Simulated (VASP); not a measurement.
# Pb (Fm-3m) in VASP: further runs, part 2 of 2

VASP 6.6.1. The steps go on from the part before.

## Step 3: Single point, PBE

This run uses another cell than the first one, of 32.03 Å³/atom.

INCAR reads:

```
SYSTEM = Pb
PREC     = Accurate       ! precision mode
ENCUT    = 500            ! plane-wave cutoff, eV
EDIFF    = 1E-6           ! SCF threshold, eV
ISMEAR   = 0              ! smearing method
SIGMA    = 0.1            ! smearing width, eV
LREAL    = .FALSE.        ! projectors in reciprocal space
LASPH    = .TRUE.         ! aspherical terms in the spheres
NELM     = 120            ! most SCF steps
ALGO     = Normal         ! electronic algorithm
ISIF     = 2              ! what is computed and relaxed
LWAVE    = .FALSE.        ! write WAVECAR
LCHARG   = .FALSE.        ! write CHGCAR
GGA      = PE             ! functional
NBANDS   = 13             ! bands
GGA_COMPAT= .FALSE.
```

KPOINTS reads:

```
regular mesh
0
G
  14 14 14
  0 0 0
```

POSCAR reads:

```
Pb
1.0
    0.0000000000      2.5205680147      2.5205680147
    2.5205680147      0.0000000000      2.5205680147
    2.5205680147      2.5205680147      0.0000000000
Pb
1
Direct
    0.0000000000      0.0000000000      0.0000000000
```

Potentials or basis: VASP PAW PBE potentials, release 64 (Pb_d).

Launch:

```console
cat potpaw_PBE.64/Pb_d/POTCAR > POTCAR
mpirun -np 1 vasp_std > vasp.out
```

OUTCAR:

```text
SYSTEM = Pb
   PREC = Accurate
   ENCUT = 500
   EDIFF = 1E-6
   ISMEAR = 0
   LREAL = .FALSE.
   LASPH = .TRUE.
   NELM = 120
   ISIF = 2
   GGA = PE

 ion  position               nearest neighbor table
   1  0.000  0.000  0.000-

  LATTYP: Found a face centered cubic cell.
 ALAT       =     5.0411360294

  Lattice vectors:

 A1 = (   0.0000000000,   2.5205680147,   2.5205680147)
 A2 = (   2.5205680147,   0.0000000000,   2.5205680147)
 A3 = (   2.5205680147,   2.5205680147,   0.0000000000)

Analysis of symmetry for initial positions (statically):
=====================================================================
 Subroutine PRICEL returns:
 Original cell was already a primitive cell.

 Routine SETGRP: Setting up the symmetry group for a
 face centered cubic supercell.

 Subroutine GETGRP returns: Found 48 space group operations
 (whereof 48 operations were pure point group operations)
 out of a pool of 48 trial point group operations.

The static configuration has the point symmetry O_h .

Analysis of symmetry for dynamics (positions and initial velocities):
=====================================================================
 Subroutine PRICEL returns:
 Original cell was already a primitive cell.

 Routine SETGRP: Setting up the symmetry group for a
 face centered cubic supercell.

 Subroutine GETGRP returns: Found 48 space group operations
 (whereof 48 operations were pure point group operations)
 out of a pool of 48 trial point group operations.

The dynamic configuration has the point symmetry O_h .

 Subroutine INISYM returns: Found 48 space group operations
 (whereof 48 operations are pure point group operations),
 and found     1 'primitive' translations

----------------------------------------------------------------------------------------

                                     Primitive cell

  volume of cell :      32.0277

  direct lattice vectors                    reciprocal lattice vectors
     0.000000000  2.520568015  2.520568015    -0.198367986  0.198367986  0.198367986
     2.520568015  0.000000000  2.520568015     0.198367986 -0.198367986  0.198367986
     2.520568015  2.520568015  0.000000000     0.198367986  0.198367986 -0.198367986

  length of vectors
     3.564621471  3.564621471  3.564621471     0.343583430  0.343583430  0.343583430

  position of ions in fractional coordinates (direct lattice)
     0.000000000  0.000000000  0.000000000

  ion indices of the primitive-cell ions
   primitive index   ion index
                 1           1

----------------------------------------------------------------------------------------

 KPOINTS: regular mesh

Automatic generation of k-mesh.
 Grid dimensions read from file:
 generate k-points for:   14   14   14

 Generating k-lattice:

  Cartesian coordinates                     Fractional coordinates (reciprocal lattice)
    -0.014169142  0.014169142  0.014169142     0.071428571  0.000000000  0.000000000
     0.014169142 -0.014169142  0.014169142     0.000000000  0.071428571  0.000000000
     0.014169142  0.014169142 -0.014169142     0.000000000  0.000000000  0.071428571

  Length of vectors
     0.024541674  0.024541674  0.024541674

  Shift w.r.t. Gamma in fractional coordinates (k-lattice)
     0.000000000  0.000000000  0.000000000

 Subroutine IBZKPT returns following result:
 ===========================================

 Found    104 irreducible k-points:

 Following reciprocal coordinates:
            Coordinates               Weight
  0.000000  0.000000  0.000000      1.000000
  0.071429  0.000000  0.000000      8.000000
  0.142857  0.000000  0.000000      8.000000
  0.214286  0.000000  0.000000      8.000000
  0.285714  0.000000  0.000000      8.000000
  0.357143  0.000000  0.000000      8.000000
[... 16 lines left out ...]
  0.214286  0.142857  0.000000     24.000000
  0.285714  0.142857  0.000000     24.000000
 [... further k-points ...]
   k-points           NKPTS =    104   k-points in BZ     NKDIM =    104   number of bands    NBANDS=     13
   number of dos      NEDOS =    301   number of ions     NIONS =      1
   total plane-waves  NPLWV =  21952
   dimension x,y,z NGX =    28 NGY =   28 NGZ =   28
   dimension x,y,z NGXF=    56 NGYF=   56 NGZF=   56
   ions per type =               1
   NGX,Y,Z   is equivalent  to a cutoff of  13.06, 13.06, 13.06 a.u.
   NGXF,Y,Z  is equivalent  to a cutoff of  26.12, 26.12, 26.12 a.u.
 SYSTEM =  Pb
   PREC   = accura    normal or accurate (medium, high low for compatibility)
   ISTART =      0    job   : 0-new  1-cont  2-samecut
   ICHARG =      2    charge: 1-file 2-atom 10-const
   ISPIN  =      1    spin polarized calculation?
   LNONCOLLINEAR =      F non collinear calculations
   LSORBIT =      F    spin-orbit coupling
   LASPH  =      T    aspherical Exc in radial PAW
   ENCUT  =  500.0 eV  36.75 Ry    6.06 a.u.   6.50  6.50  6.50*2*pi/ulx,y,z
   NELM   =    120;   NELMIN=  2; NELMDL= -5     # of ELM steps
   EDIFF  = 0.1E-05   stopping-criterion for ELM
   LREAL  =      F    real-space projection
   EDIFFG = 0.1E-04   stopping-criterion for IOM
   NSW    =      0    number of steps for IOM
   IBRION =     -1    ionic relax: 0-MD 1-quasi-New 2-CG
   NFREE  =      0    steps in history (QN), initial steepest desc. (CG)
   ISIF   =      2    stress and relaxation
   ISYM   =      2    0-nonsym 1-usesym 2-fastsym
   POTIM  = 0.5000    time-step for ionic-motion
   TEBEG  =    0.0;   TEEND  =   0.0 temperature during run
   PSTRESS=    0.0 pullay stress
   NELECT =      14.0000    total number of electrons
   NUPDOWN=      -1.0000    fix difference up-down
   EMIN   =  10.00;   EMAX   =-10.00  energy-range for DOS
   EFERMI =   0.00;   METHOD = LEGACY
   ISMEAR =     0;   SIGMA  =   0.10  broadening in eV -4-tet -1-fermi 0-gaus
   EFERMI_NEDOS =   21; number of points for ismear=-14 and -15
   IALGO  =     38    algorithm
   IMIX   =      4    mixing-type and parameters
     AMIX     =   0.40;   BMIX     =  1.00
     AMIX_MAG =   1.60;   BMIX_MAG =  1.00
  volume/ion in A,a.u.               =      32.03       216.13
  Fermi-wavevector in a.u.,A,eV,Ry     =   1.242441  2.347873 21.002763  1.543660
  Thomas-Fermi vector in A             =   2.376795
   LORBIT       =      0    0 simple, 1 ext, 2 COOP (PROOUT), +10 PAW based schemes
   GGA     = PE    functional components
   LHFCALC =     F    Hartree Fock is set to
   AEXX    =    0.0000 exact exchange contribution
   IVDW    =     0    specifies the selected vdW correction
   LEPSILON=     F    determine dielectric tensor
   LRPA    =     F    only Hartree local field effects (RPA)
 non-spin polarized calculation
 Gauss-broadening in eV      SIGMA  =   0.10
  energy-cutoff  :      500.00
  volume of cell :       32.03
 maximum number of plane-waves:       869
 NGX is ok and might be reduce to    28

 number of electron      14.0000003 magnetization

 Free energy of the ion-electron system (eV)
  ---------------------------------------------------
  ext. energy  EPLUGINS =         0.00000000
  ---------------------------------------------------
  free energy    TOTEN  =        -3.56891492 eV

  energy without entropy =       -3.56663395  energy(sigma->0) =       -3.56777444

 E-fermi :   6.6909     XC(G=0):  -9.9250

 val. band max:        6.6842094270   @ k =   0.3571   0.2857   0.0000
 cond. band min:       6.7392232665   @ k =  -0.2857   0.2857   0.0714
 fundamental gap:      0.0550138395
 Fermi energy:         6.6909230672

 k-point     1 :       0.0000    0.0000    0.0000
  band No.  band energies     occupation
      1     -10.3523      2.00000
      2     -10.3523      2.00000
      3     -10.3523      2.00000
      4     -10.2342      2.00000
      5     -10.2342      2.00000
      6      -4.7107      2.00000
      7      13.6770      0.00000
      8      13.6770      0.00000
      9      13.6770      0.00000
     10      16.4081      0.00000
     11      17.3324      0.00000
     12      18.7752      0.00000
     13      18.7752      0.00000
[... 353 lines left out ...]
 k-point    24 :       0.2857    0.1429    0.0000
  band No.  band energies     occupation
      1     -10.3854      2.00000
      2     -10.3024      2.00000
      3     -10.2789      2.00000
      4     -10.2425      2.00000
      5     -10.1748      2.00000
      6      -3.3668      2.00000
      7       7.7998      0.00000
      8      11.1823      0.00000
      9      11.3657      0.00000
     10      14.9726      0.00000
     11      16.4700      0.00000
     12      19.8773      0.00000
     13      20.7735      0.00000

 [... further k-points ...]

------------------------ aborting loop because EDIFF is reached ----------------------------------------

  FORCE on cell =-STRESS in cart. coord.  units (eV):
  Direction    XX          YY          ZZ          XY          YZ          ZX
  --------------------------------------------------------------------------------------
  -------------------------------------------------------------------------------------
  Total       -0.0091130     -0.0091130     -0.0091130      0.0000000      0.0000000     -0.0000000
  in kB       -0.4558765     -0.4558765     -0.4558765      0.0000000      0.0000000     -0.0000000
  external PRESSURE =      -0.4558765 kB  Pullay stress =       0.0000000 kB

 VOLUME and BASIS-vectors are now :
 -----------------------------------------------------------------------------
  energy-cutoff  :      500.00
  volume of cell :       32.03
      direct lattice vectors                 reciprocal lattice vectors
     0.000000000  2.520568015  2.520568015    -0.198367986  0.198367986  0.198367986
     2.520568015  0.000000000  2.520568015     0.198367986 -0.198367986  0.198367986
     2.520568015  2.520568015  0.000000000     0.198367986  0.198367986 -0.198367986

 POSITION                                       TOTAL-FORCE (eV/Angst)
 -----------------------------------------------------------------------------------
      0.00000      0.00000      0.00000         0.000000     -0.000000     -0.000000
 -----------------------------------------------------------------------------------
    total drift:                               -0.000000     -0.000000     -0.000000

  FREE ENERGIE OF THE ION-ELECTRON SYSTEM (eV)
  ---------------------------------------------------
  free  energy   TOTEN  =        -3.5689149182 eV

  energy  without entropy=       -3.5666339546  energy(sigma->0) =       -3.56777444
```

Run time: 18 s. Hardware: 1 thread of Intel Xeon (Emerald Rapids), shared host; peak memory 0.18 GiB.

Results:

| Property | Result |
| --- | --- |
| Free energy | -3.5689 eV |
| Pressure | 0.0 GPa |
| Band gap on the k mesh | zero (bands 7 and 8 overlap by 8.44 eV) |

Levels at points of the mesh, in eV from the Fermi level:
```
           k point  band 3  band 4  band 5  band 6  band 7  band 8  band 9  band 10  band 11  band 12
(0.00, 0.00, 0.00)  -17.04  -16.93  -16.93  -11.40    6.99    6.99    6.99     9.72    10.64    12.08
(0.50, 0.00, 0.00)  -17.03  -16.81  -16.81   -8.09   -3.95    5.28    5.28     8.98     9.19    10.88
(0.50, 0.50, 0.00)  -16.82  -16.78  -16.78   -6.80   -3.06    1.98    1.98     5.22     6.48    17.94
```

Caveat: spin-orbit coupling is left out, which moves the levels of the heavy elements.

## Step 4: Single point, PBE (30.11 Å³/atom)

This run uses another cell than the first one, of 30.11 Å³/atom.

INCAR reads:

```
PREC = Accurate ; ENCUT = 500
EDIFF = 1E-6 ; ISMEAR = 0
SIGMA = 0.1 ; LREAL = False
LASPH = True ; NELM = 120
ALGO = Normal ; ISIF = 2
LWAVE = False ; LCHARG = True
GGA = PE ; LELF = True
LVHAR = True ; NBANDS = 13
GGA_COMPAT = False
```

KPOINTS reads:

```
Automatic mesh
0
Gamma
  14 14 14
```

POSCAR reads:

```
Pb
1.0
    0.0000000000      2.4691134133      2.4691134133
    2.4691134133      0.0000000000      2.4691134133
    2.4691134133      2.4691134133      0.0000000000
Pb
1
Direct
    0.0000000000      0.0000000000      0.0000000000
```

Potentials or basis: VASP PAW PBE potentials, release 64 (Pb_d).

Launch:

```console
cat potpaw_PBE.64/Pb_d/POTCAR > POTCAR
mpirun -np 1 vasp_std > vasp.out
```

OUTCAR:

```text
PREC = Accurate
   ENCUT = 500
   EDIFF = 1E-6
   ISMEAR = 0
   LREAL = False
   LASPH = True
   NELM = 120
   ISIF = 2
   GGA = PE

 ion  position               nearest neighbor table
   1  0.000  0.000  0.000-

  LATTYP: Found a face centered cubic cell.
 ALAT       =     4.9382268266

  Lattice vectors:

 A1 = (   0.0000000000,   2.4691134133,   2.4691134133)
 A2 = (   2.4691134133,   0.0000000000,   2.4691134133)
 A3 = (   2.4691134133,   2.4691134133,   0.0000000000)

Analysis of symmetry for initial positions (statically):
=====================================================================
 Subroutine PRICEL returns:
 Original cell was already a primitive cell.

 Routine SETGRP: Setting up the symmetry group for a
 face centered cubic supercell.

 Subroutine GETGRP returns: Found 48 space group operations
 (whereof 48 operations were pure point group operations)
 out of a pool of 48 trial point group operations.

The static configuration has the point symmetry O_h .

Analysis of symmetry for dynamics (positions and initial velocities):
=====================================================================
 Subroutine PRICEL returns:
 Original cell was already a primitive cell.

 Routine SETGRP: Setting up the symmetry group for a
 face centered cubic supercell.

 Subroutine GETGRP returns: Found 48 space group operations
 (whereof 48 operations were pure point group operations)
 out of a pool of 48 trial point group operations.

The dynamic configuration has the point symmetry O_h .

 Subroutine INISYM returns: Found 48 space group operations
 (whereof 48 operations are pure point group operations),
 and found     1 'primitive' translations

----------------------------------------------------------------------------------------

                                     Primitive cell

  volume of cell :      30.1060

[... 113 lines left out ...]
   AEXX    =    0.0000 exact exchange contribution
   IVDW    =     0    specifies the selected vdW correction
   LEPSILON=     F    determine dielectric tensor
   LRPA    =     F    only Hartree local field effects (RPA)
 non-spin polarized calculation
 Gauss-broadening in eV      SIGMA  =   0.10
  energy-cutoff  :      500.00
  volume of cell :       30.11
 maximum number of plane-waves:       778
 NGX is ok and might be reduce to    28

 number of electron      13.9999999 magnetization

 Free energy of the ion-electron system (eV)
  ---------------------------------------------------
  ext. energy  EPLUGINS =         0.00000000
  ---------------------------------------------------
  free energy    TOTEN  =        -3.55284496 eV

  energy without entropy =       -3.55074371  energy(sigma->0) =       -3.55179433

 E-fermi :   7.4059     XC(G=0): -10.2193

 val. band max:        7.4043144508   @ k =  -0.2857   0.2857   0.0714
 cond. band min:       7.4194815226   @ k =   0.3571   0.2143   0.0000
 fundamental gap:      0.0151670718
 Fermi energy:         7.4058557417

 k-point     1 :       0.0000    0.0000    0.0000
  band No.  band energies     occupation
      1      -9.7145      2.00000
      2      -9.7145      2.00000
      3      -9.7145      2.00000
      4      -9.5713      2.00000
      5      -9.5713      2.00000
      6      -4.4404      2.00000
      7      14.8380      0.00000
      8      14.8380      0.00000
      9      14.8380      0.00000
     10      17.1302      0.00000
     11      18.7941      0.00000
     12      19.9005      0.00000
     13      19.9005      0.00000
[... 354 lines left out ...]
  band No.  band energies     occupation
      1      -9.7566      2.00000
      2      -9.6556      2.00000
      3      -9.6266      2.00000
      4      -9.5841      2.00000
      5      -9.5007      2.00000
      6      -2.9956      2.00000
      7       8.6261      0.00000
      8      12.1235      0.00000
      9      12.3792      0.00000
     10      15.8148      0.00000
     11      17.4292      0.00000
     12      21.1934      0.00000
     13      21.8048      0.00000

 [... further k-points ...]

------------------------ aborting loop because EDIFF is reached ----------------------------------------

  FORCE on cell =-STRESS in cart. coord.  units (eV):
  Direction    XX          YY          ZZ          XY          YZ          ZX
  --------------------------------------------------------------------------------------
  -------------------------------------------------------------------------------------
  Total        0.5186597      0.5186597      0.5186597     -0.0000000      0.0000000      0.0000000
  in kB       27.6019638     27.6019638     27.6019638     -0.0000000      0.0000000      0.0000000
  external PRESSURE =      27.6019638 kB  Pullay stress =       0.0000000 kB

 VOLUME and BASIS-vectors are now :
 -----------------------------------------------------------------------------
  energy-cutoff  :      500.00
  volume of cell :       30.11
      direct lattice vectors                 reciprocal lattice vectors
     0.000000000  2.469113413  2.469113413    -0.202501836  0.202501836  0.202501836
     2.469113413  0.000000000  2.469113413     0.202501836 -0.202501836  0.202501836
     2.469113413  2.469113413  0.000000000     0.202501836  0.202501836 -0.202501836

 POSITION                                       TOTAL-FORCE (eV/Angst)
 -----------------------------------------------------------------------------------
      0.00000      0.00000      0.00000         0.000000      0.000000      0.000000
 -----------------------------------------------------------------------------------
    total drift:                               -0.000000     -0.000000     -0.000000

  FREE ENERGIE OF THE ION-ELECTRON SYSTEM (eV)
  ---------------------------------------------------
  free  energy   TOTEN  =        -3.5528449593 eV

  energy  without entropy=       -3.5507437082  energy(sigma->0) =       -3.55179433
```

OSZICAR:

```text
N       E                     dE             d eps       ncg     rms          rms(c)
DAV:   1     0.105625030857E+03    0.10563E+03   -0.69886E+03  2709   0.121E+03
DAV:   2     0.136271304426E+01   -0.10426E+03   -0.10120E+03  2824   0.303E+02
DAV:   3    -0.344932181840E+01   -0.48120E+01   -0.47964E+01  3328   0.713E+01
DAV:   4    -0.355937546398E+01   -0.11005E+00   -0.11003E+00  3332   0.115E+01
DAV:   5    -0.356458781823E+01   -0.52124E-02   -0.52121E-02  3773   0.232E+00    0.533E-01
DAV:   6    -0.355520163811E+01    0.93862E-02   -0.13017E-02  3526   0.201E+00    0.264E-01
DAV:   7    -0.355291561852E+01    0.22860E-02   -0.55726E-03  3534   0.124E+00    0.877E-02
DAV:   8    -0.355284902149E+01    0.66597E-04   -0.40819E-04  3685   0.320E-01    0.973E-03
DAV:   9    -0.355284603289E+01    0.29886E-05   -0.91764E-06  3829   0.524E-02    0.485E-03
DAV:  10    -0.355284492380E+01    0.11091E-05   -0.77533E-07  2295   0.804E-03    0.327E-04
DAV:  11    -0.355284495932E+01   -0.35518E-07   -0.65149E-08  2067   0.415E-03
   1 F= -.35528450E+01 E0= -.35517943E+01  d E =-.210125E-02
```

stdout:

```text
POSCAR found type information on POSCAR Pb
 POSCAR found :  1 types and       1 ions
 scaLAPACK will be used
 LDA part: xc-table for (Slater+PW92), standard interpolation
 POSCAR, INCAR and KPOINTS ok, starting setup
 FFT: planning ... GRIDC
 FFT: planning ... GRID_SOFT
 FFT: planning ... GRID
 WAVECAR not read
 entering main loop
```

Wall time 19 s (1 thread of Intel Xeon 8481C, shared host); peak memory 0.18 GiB.

What came out:

| Quantity | Value |
| --- | --- |
| Free energy | -3.5528 eV |
| Pressure | 2.8 GPa |
| Band gap on the k mesh | zero (bands 7 and 8 overlap by 9.05 eV) |

Levels at points of the mesh, in eV from the Fermi level:
```tsv
k point	band 5	band 6	band 7	band 8	band 9	band 10
(0.00, 0.00, 0.00)	-16.98	-11.85	7.43	7.43	7.43	9.72
(0.50, 0.00, 0.00)	-16.84	-8.18	-4.28	5.58	5.58	9.20
(0.50, 0.50, 0.00)	-16.81	-6.75	-3.34	2.02	2.02	5.36
```

Caveat: spin-orbit coupling is left out, which moves the levels of the heavy elements.

## Step 5: The runs side by side

| cell | gap on the mesh (eV) | pressure (GPa) |
| --- | --- | --- |
| a = 3.454 Å, angles 60.0°, 1 atom | none | 4.6 |
| a = 3.565 Å, angles 60.0°, 1 atom | none | 0.0 |
| a = 3.492 Å, angles 60.0°, 1 atom | none | 2.8 |

Alike in all rows: task single point; level PBE; potentials or basis VASP PAW PBE potentials, release 64 (Pb_d); no spin polarisation; k mesh 14 × 14 × 14; cutoff (eV) 500; smearing gaussian 0.1 eV.

Caveats: spin-orbit coupling is left out, which moves the levels of the heavy elements; the cell stands under pressure (at least some runs).

Total energies depend on the potentials used, so only differences within one code and one set of settings carry meaning.

The gap in the log of VASP goes by the Fermi energy; the results here count the filled bands.